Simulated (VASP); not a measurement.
# Fe2O3 (R-3c) in VASP: single point with PBE

Aim: the single point of Fe2O3 with PBE.

All numbers are computed with VASP 6.6.1; they aren't measurements. Logs are shortened: lines on timing, memory, paths and dates and some standing lists are left out, and cuts for length are marked.

## (1) The cell of the first run

It takes space group R-3c (No. 167, trigonal). The conventional cell has a = 4.773 Å, b = 4.773 Å, c = 13.304 Å, α = 90.00°, β = 90.00°, γ = 120.00°. Within 2.6 Å of Fe (site symmetry 3) lie 6 O at 1.89 to 1.96 Å and 1 Fe at 2.54 Å. Within 2.9 Å of O (site symmetry 2) lie 4 Fe at 1.89 to 1.96 Å and 12 O at 2.59 to 2.84 Å.

## (2) Single point, PBE

INCAR reads:

```
  PREC = Accurate
  ENCUT = 600
  EDIFF = 1E-6
  ISMEAR = 0
  SIGMA = 0.05
  LREAL = F
  LASPH = T
  NELM = 120
  ALGO = Normal
  ISIF = 2
  LWAVE = F
  LCHARG = F
  GGA = PE
  NBANDS = 45
  GGA_COMPAT = F
```

KPOINTS reads:

```
Automatic mesh
0
Gamma
  6 6 6
```

POSCAR reads:

```
Fe2O3
1.0
    2.3865028664      1.3778480723      4.4345385194
   -2.3865028664      1.3778480723      4.4345385194
    0.0000000000     -2.7556961446      4.4345385194
Fe O
4 6
Direct
    0.3454541922      0.3454541922      0.3454541922
    0.1545458078      0.1545458078      0.1545458078
    0.6545458078      0.6545458078      0.6545458078
    0.8454541922      0.8454541922      0.8454541922
    0.5632180980      0.9367819020      0.2500000000
    0.2500000000      0.5632180980      0.9367819020
    0.9367819020      0.2500000000      0.5632180980
    0.4367819020      0.0632180980      0.7500000000
    0.7500000000      0.4367819020      0.0632180980
    0.0632180980      0.7500000000      0.4367819020
```

Potentials or basis: VASP PAW PBE potentials, release 64 (Fe, O).

Started as:

```sh
$ cat potpaw_PBE.64/Fe/POTCAR potpaw_PBE.64/O/POTCAR > POTCAR
$ mpirun -np 1 vasp_std > vasp.out
```

OUTCAR:

```text
PREC = Accurate
   ENCUT = 600
   EDIFF = 1E-6
   ISMEAR = 0
   LREAL = F
   LASPH = T
   NELM = 120
   ISIF = 2
   GGA = PE

 ion  position               nearest neighbor table
   1  0.345  0.345  0.345-   9 1.89   8 1.89  10 1.89   7 1.96   6 1.96   5 1.96   2 2.54   3 2.77
                             3 2.77   3 2.77
   2  0.155  0.155  0.155-  10 1.89   8 1.89   9 1.89   7 1.96   6 1.96   5 1.96   1 2.54   4 2.77
                             4 2.77   4 2.77
   3  0.655  0.655  0.655-   6 1.89   5 1.89   7 1.89   9 1.96  10 1.96   8 1.96   4 2.54   1 2.77
                             1 2.77   1 2.77
   4  0.845  0.845  0.845-   7 1.89   5 1.89   6 1.89   9 1.96  10 1.96   8 1.96   3 2.54   2 2.77
                             2 2.77   2 2.77
   5  0.563  0.937  0.250-   3 1.89   4 1.89   1 1.96   2 1.96
   6  0.250  0.563  0.937-   3 1.89   4 1.89   1 1.96   2 1.96
   7  0.937  0.250  0.563-   4 1.89   3 1.89   1 1.96   2 1.96
   8  0.437  0.063  0.750-   1 1.89   2 1.89   3 1.96   4 1.96
   9  0.750  0.437  0.063-   1 1.89   2 1.89   3 1.96   4 1.96
  10  0.063  0.750  0.437-   2 1.89   1 1.89   3 1.96   4 1.96

  LATTYP: Found a trigonal (rhomboedric) cell.
 ALAT       =     5.2210145682
 COS(alpha) =     0.5821271970

  Lattice vectors:

 A1 = (   2.3865028664,   1.3778480723,   4.4345385194)
 A2 = (  -2.3865028664,   1.3778480723,   4.4345385194)
 A3 = (   0.0000000000,  -2.7556961446,   4.4345385194)

Analysis of symmetry for initial positions (statically):
=====================================================================
 Subroutine PRICEL returns:
 Original cell was already a primitive cell.

 Routine SETGRP: Setting up the symmetry group for a
 trigonal (rhombohedral) supercell.

 Subroutine GETGRP returns: Found 12 space group operations
 (whereof  6 operations were pure point group operations)
 out of a pool of 12 trial point group operations.

The static configuration has the point symmetry S_6 .
 The point group associated with its full space group is D_3d.

Analysis of symmetry for dynamics (positions and initial velocities):
=====================================================================
 Subroutine PRICEL returns:
 Original cell was already a primitive cell.

 Routine SETGRP: Setting up the symmetry group for a
 trigonal (rhombohedral) supercell.

 Subroutine GETGRP returns: Found 12 space group operations
 (whereof  6 operations were pure point group operations)
 out of a pool of 12 trial point group operations.

The dynamic configuration has the point symmetry S_6 .
[... 126 lines left out ...]
   PSTRESS=    0.0 pullay stress
   NELECT =      68.0000    total number of electrons
   NUPDOWN=      -1.0000    fix difference up-down
   EMIN   =  10.00;   EMAX   =-10.00  energy-range for DOS
   EFERMI =   0.00;   METHOD = LEGACY
   ISMEAR =     0;   SIGMA  =   0.05  broadening in eV -4-tet -1-fermi 0-gaus
   EFERMI_NEDOS =   21; number of points for ismear=-14 and -15
   IALGO  =     38    algorithm
   IMIX   =      4    mixing-type and parameters
     AMIX     =   0.40;   BMIX     =  1.00
     AMIX_MAG =   1.60;   BMIX_MAG =  1.00
  volume/ion in A,a.u.               =       8.75        59.04
  Fermi-wavevector in a.u.,A,eV,Ry     =   1.505186  2.844389 30.825150  2.265585
  Thomas-Fermi vector in A             =   2.616068
   LORBIT       =      0    0 simple, 1 ext, 2 COOP (PROOUT), +10 PAW based schemes
   GGA     = PE    functional components
   LHFCALC =     F    Hartree Fock is set to
   AEXX    =    0.0000 exact exchange contribution
   IVDW    =     0    specifies the selected vdW correction
   LEPSILON=     F    determine dielectric tensor
   LRPA    =     F    only Hartree local field effects (RPA)
 non-spin polarized calculation
 Gauss-broadening in eV      SIGMA  =   0.05
  energy-cutoff  :      600.00
  volume of cell :       87.49
 maximum number of plane-waves:      2951
 NGX is ok and might be reduce to    42

 number of electron      68.0000005 magnetization

 Free energy of the ion-electron system (eV)
  ---------------------------------------------------
  ext. energy  EPLUGINS =         0.00000000
  ---------------------------------------------------
  free energy    TOTEN  =       -74.00348072 eV

  energy without entropy =      -73.98091038  energy(sigma->0) =      -73.99219555

 E-fermi :   5.3105     XC(G=0): -12.4392

 val. band max:        5.3104338897   @ k =   0.5000   0.1667   0.0000
 cond. band min:       5.3224330991   @ k =   0.5000   0.3333   0.0000
 fundamental gap:      0.0119992094
 Fermi energy:         5.3105386832

 k-point     1 :       0.0000    0.0000    0.0000
  band No.  band energies     occupation
      1     -15.5780      2.00000
      2     -13.6993      2.00000
      3     -13.6704      2.00000
      4     -13.6704      2.00000
      5     -13.5262      2.00000
      6     -13.5262      2.00000
[... 1141 lines left out ...]
     44       8.0551      0.00000
     45      14.9726      0.00000

 [... further k-points ...]

------------------------ aborting loop because EDIFF is reached ----------------------------------------

  FORCE on cell =-STRESS in cart. coord.  units (eV):
  Direction    XX          YY          ZZ          XY          YZ          ZX
  --------------------------------------------------------------------------------------
  -------------------------------------------------------------------------------------
  Total       -0.4639436     -0.4639436      0.0209995      0.0000000      0.0000000      0.0000000
  in kB       -8.4959667     -8.4959667      0.3845531      0.0000000      0.0000000      0.0000000
  external PRESSURE =      -5.5357934 kB  Pullay stress =       0.0000000 kB

 VOLUME and BASIS-vectors are now :
 -----------------------------------------------------------------------------
  energy-cutoff  :      600.00
  volume of cell :       87.49
      direct lattice vectors                 reciprocal lattice vectors
     2.386502866  1.377848072  4.434538519     0.209511586  0.120961570  0.075167536
    -2.386502866  1.377848072  4.434538519    -0.209511586  0.120961570  0.075167536
     0.000000000 -2.755696145  4.434538519     0.000000000 -0.241923141  0.075167536

 POSITION                                       TOTAL-FORCE (eV/Angst)
 -----------------------------------------------------------------------------------
      0.00000      0.00000      4.59579         0.000000      0.000000      0.199906
      0.00000      0.00000      2.05602         0.000000      0.000000     -0.199906
      0.00000      0.00000      8.70783         0.000000      0.000000     -0.199906
      0.00000      0.00000     11.24760         0.000000      0.000000      0.199906
     -0.89151      1.37785      7.76044         0.242602      0.000000     -0.000000
     -0.74750     -1.46100      7.76044        -0.121301      0.210100     -0.000000
      1.63901      0.08315      7.76044        -0.121301     -0.210100     -0.000000
      0.89151     -1.37785      5.54317        -0.242602      0.000000     -0.000000
      0.74750      1.46100      5.54317         0.121301     -0.210100     -0.000000
     -1.63901     -0.08315      5.54317         0.121301      0.210100     -0.000000
 -----------------------------------------------------------------------------------
    total drift:                               -0.000000     -0.000000     -0.000000

  FREE ENERGIE OF THE ION-ELECTRON SYSTEM (eV)
  ---------------------------------------------------
  free  energy   TOTEN  =       -74.0034807191 eV

  energy  without entropy=      -73.9809103830  energy(sigma->0) =      -73.99219555
```

OSZICAR:

```text
N       E                     dE             d eps       ncg     rms          rms(c)
DAV:   1     0.884288847634E+03    0.88429E+03   -0.34642E+04  2880   0.207E+03
DAV:   2     0.664290541145E+02   -0.81786E+03   -0.75817E+03  2995   0.500E+02
DAV:   3    -0.824495291291E+02   -0.14888E+03   -0.13849E+03  3516   0.235E+02
DAV:   4    -0.921305037502E+02   -0.96810E+01   -0.93936E+01  3364   0.604E+01
DAV:   5    -0.924661909264E+02   -0.33569E+00   -0.33504E+00  3678   0.109E+01    0.439E+01
DAV:   6    -0.899630059259E+02    0.25032E+01   -0.14537E+02  3855   0.134E+02    0.501E+01
DAV:   7    -0.749592594848E+02    0.15004E+02   -0.84678E+01  3821   0.153E+02    0.174E+01
DAV:   8    -0.742165697520E+02    0.74269E+00   -0.13625E+01  3932   0.313E+01    0.535E+00
DAV:   9    -0.740021739560E+02    0.21440E+00   -0.11055E+00  4482   0.994E+00    0.950E-01
DAV:  10    -0.740038041138E+02   -0.16302E-02   -0.19462E-01  3177   0.562E+00    0.838E-01
DAV:  11    -0.740035786246E+02    0.22549E-03   -0.83942E-03  4083   0.158E+00    0.228E-01
DAV:  12    -0.740035364177E+02    0.42207E-04   -0.22493E-03  3956   0.765E-01    0.120E-01
DAV:  13    -0.740034951565E+02    0.41261E-04   -0.66002E-04  3397   0.421E-01    0.372E-02
DAV:  14    -0.740034801164E+02    0.15040E-04   -0.63810E-05  3476   0.139E-01    0.151E-02
DAV:  15    -0.740034812118E+02   -0.10954E-05   -0.12797E-05  3135   0.287E-02    0.675E-03
DAV:  16    -0.740034807191E+02    0.49273E-06   -0.48277E-07  1695   0.454E-03
   1 F= -.74003481E+02 E0= -.73992196E+02  d E =-.225703E-01
```

Run time: 3.6 min. Hardware: 1 thread of Intel Xeon (Emerald Rapids), shared host; peak memory 0.31 GiB.

What came out:

```
Free energy            : -74.0035 eV
Pressure               : -0.6 GPa
Largest force          : 0.243 eV/Å
Band gap on the k mesh : zero (bands 34 and 35 overlap by 0.36 eV)
```

Forces on the atoms (eV/Å):
```
Fe   0.000  0.000  0.200
Fe   0.000  0.000 -0.200
Fe   0.000  0.000 -0.200
Fe   0.000  0.000  0.200
O    0.243  0.000  0.000
O   -0.121  0.210  0.000
O   -0.121 -0.210  0.000
O   -0.243  0.000  0.000
O    0.121 -0.210  0.000
O    0.121  0.210  0.000
```

Caveat: the run has no spin polarisation; semilocal functionals often make such compounds metallic where correlation or magnetic order opens a gap, which also shifts bond lengths. Spin polarisation is off, so any magnetic state and its effect on volume and gap are missing.
